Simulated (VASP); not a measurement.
FeO:

```
Fe O
1.0
     0.00000    2.15540    2.15540
     2.15540    0.00000    2.15540
     2.15540    2.15540    0.00000
Fe O
1 1
Cartesian
  0.0000 0.0000 0.0000
  2.1554 2.1554 2.1554
```

Base run:

- Program: VASP 6.6.1
- Functional: PBE
- Potentials or basis: VASP PAW PBE potentials, release 64 (Fe, O)
- Cutoff: 600 eV
- k mesh: 9 × 9 × 9
- Occupations: methfessel-paxton, width 0.05 eV
- Spin: collinear spin, ferromagnetic start
- Starting moments: [3.41, 0.21] μB
- Fixed moment: 3.5 μB

Its results: pressure -6.3 GPa; site moments Fe +3.26; O +0.18 μB.

Task: The run is repeated on the same cell with these changes: fixed moment from 3.5 μB to 4.2 μB; moments at the start from [3.41, 0.21] to [3.88, 0.42]. What comes out?

Result: Pressure 4.2 GPa; site moments Fe +3.72; O +0.36 μB.

Caveats: the total moment is fixed, so each spin has its own Fermi level and the state may be an excited one; a cell with one magnetic atom can't hold antiferromagnetic order, which such compounds often take; the cell stands under tension (at least some runs); the cell stands under pressure (at least some runs).

Run times: of two timed runs behind this (PBE single point; inputs of 2 atoms), the shorter took 23 s of wall time and the longer 35 s, on one MPI rank of Intel Xeon (Emerald Rapids). Launch command: `mpirun -np 1 vasp_std > vasp.out`. The hosts were shared, so the times are rough.
